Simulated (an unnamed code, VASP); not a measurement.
## Two plane-wave programs on Ti2Cl

The input INCAR:

```
SYSTEM = Ti2Cl
PREC = Accurate
ENCUT = 600
EDIFF = 1E-7
ISMEAR = 0
SIGMA = 0.1
LREAL = .FALSE.
LASPH = .TRUE.
NELM = 80
ALGO = Normal
ISIF = 3
LWAVE = .FALSE.
LCHARG = .FALSE.
GGA = PE
IBRION = 2
NSW = 100
EDIFFG = -0.01
```

The input KPOINTS:

```
regular mesh
0
G
  12 12 4
  0 0 0
```

The input POSCAR:

```
Ti2Cl
1.0
    3.1047198465      0.0000000000      0.0000000000
   -1.5523599232      2.6887662587      0.0000000000
    0.0000000000      0.0000000000     13.9200640393
Ti Cl
4 2
Direct
    0.0000000000      0.0000000000      0.7566642129
    0.0000000000      0.0000000000      0.2433357871
    0.3333333333      0.6666666667      0.0847017786
    0.6666666667      0.3333333333      0.9152982214
    0.3333333333      0.6666666667      0.6374952430
    0.6666666667      0.3333333333      0.3625047570
```

Input for the unnamed code:

```yaml
crystal:
  lattice:
    - [3.1047198465, 0.0, 0.0]
    - [-1.5523599232, 2.6887662587, 0.0]
    - [0.0, 0.0, 13.9200640393]
  atoms:
    - { symbol: Ti, position: [0.0, 0.0, 0.7566642129] }
    - { symbol: Ti, position: [0.0, 0.0, 0.2433357871] }
    - { symbol: Ti, position: [0.3333333333, 0.6666666667, 0.0847017786] }
    - { symbol: Ti, position: [0.6666666667, 0.3333333333, 0.9152982214] }
    - { symbol: Cl, position: [0.3333333333, 0.6666666667, 0.637495243] }
    - { symbol: Cl, position: [0.6666666667, 0.3333333333, 0.362504757] }
basis:
  ecutwfc: 420
kpoints:
  mp_grid: { grid: [12, 12, 4] }
hamiltonian:
  xc: pbe
scf:
  occupations: { method: gaussian, width: 0.1 }
output:
  forces: true
  stress: true
  eigenvalues: true
relax:
  adjacent_minimum: "off"
  f_tol: 0.01
  max_steps: 80
  cell: { stress_tol: 0.05 }
```

Alike in both runs: task relaxation of cell and atoms; functional PBE; k mesh 12 × 12 × 4; occupations gaussian, width 0.1 eV; no spin polarisation.

|  | VASP | unnamed code |
| --- | --- | --- |
| version | VASP 6.6.1 | unnamed code |
| potentials or method | VASP PAW PBE potentials, release 64 (Ti_sv, Cl) | scalar-relativistic, plane waves, PAW |
| plane-wave cutoff (eV) | 600 | 420 |
| valence electrons in the cell | 62 | 62 |

```tsv
	VASP	unnamed code	unnamed code less VASP
gap on the k mesh at the Fermi level, each at its own relaxed structure (eV)	none	none	-
relaxed volume (Å³/atom)	19.37	20.02	+0.645
relaxed length of the cell vector where the two differ most in proportion (Å)	13.905	14.363	+0.4577
```

A gap of «none» marks a metal or a gap that the smearing closes.

How long it took:

|  | unnamed code | VASP |
| --- | --- | --- |
| wall time | 295 s | not given |
| run on | 1 thread | 1 core |
| processor | Intel Xeon at 2.5 GHz (Skylake/Cascade Lake) | Intel Xeon 8259CL |
| launch command | `dft run input.yaml --threads 1 --pin off --max-ram 2560MiB --backend cpu --events-out ev --progress --plain --runs-dir out` | `mpirun -np 1 vasp_std > vasp.out` |

Each time is that of a single run on a host shared with other jobs, which can slow it. The unnamed code's time covers its whole relaxation, of 8 steps. The unnamed code was a development build. These times show the scale of the cost.
